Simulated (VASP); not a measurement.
Input of a VASP 6.6.1 run:

INCAR

```
ALGO = Normal ; EDIFF = 1E-7
ENCUT = 520 ; GGA = PS
ISIF = 2 ; ISMEAR = 0
LASPH = T ; LCHARG = T
LELF = T ; LREAL = F
LVHAR = T ; LWAVE = F
NBANDS = 24 ; NELM = 100
PREC = Accurate ; SIGMA = 0.05
```

KPOINTS

```
k-points
0
Gamma
  4 4 4
```

The input POSCAR:

```
CsAcSe2
1.0
    2.4750748521      1.4289851321      8.9854661964
   -2.4750748521      1.4289851321      8.9854661964
    0.0000000000     -2.8579702642      8.9854661964
Cs Ac Se
1 1 2
Direct
    0.5000000000      0.5000000000      0.5000000000
    0.0000000000      0.0000000000      0.0000000000
    0.2667000000      0.2667000000      0.2667000000
    0.7333000000      0.7333000000      0.7333000000
```

Potentials or basis: VASP PAW PBE potentials, release 64 (Cs_sv, Ac, Se).

The run is started by

```sh
$ cat potpaw_PBE.64/Cs_sv/POTCAR potpaw_PBE.64/Ac/POTCAR potpaw_PBE.64/Se/POTCAR > POTCAR
$ mpirun -np 1 vasp_std > vasp.out
```

(1) What does it give for the largest force?

(2) What does it give for the pressure?

Results:

(1) 0.817 eV/Å.

(2) -5.6 GPa.

Caveat: the cell stands under tension; the PAW data sets were made with another functional, which shifts forces and pressure a little.

Timing: the PBEsol single point behind this (4 atoms in its input) took 3.1 min (wall time) on one MPI rank of AMD EPYC 9R45 (Zen 5). The host was shared, so the time is rough.
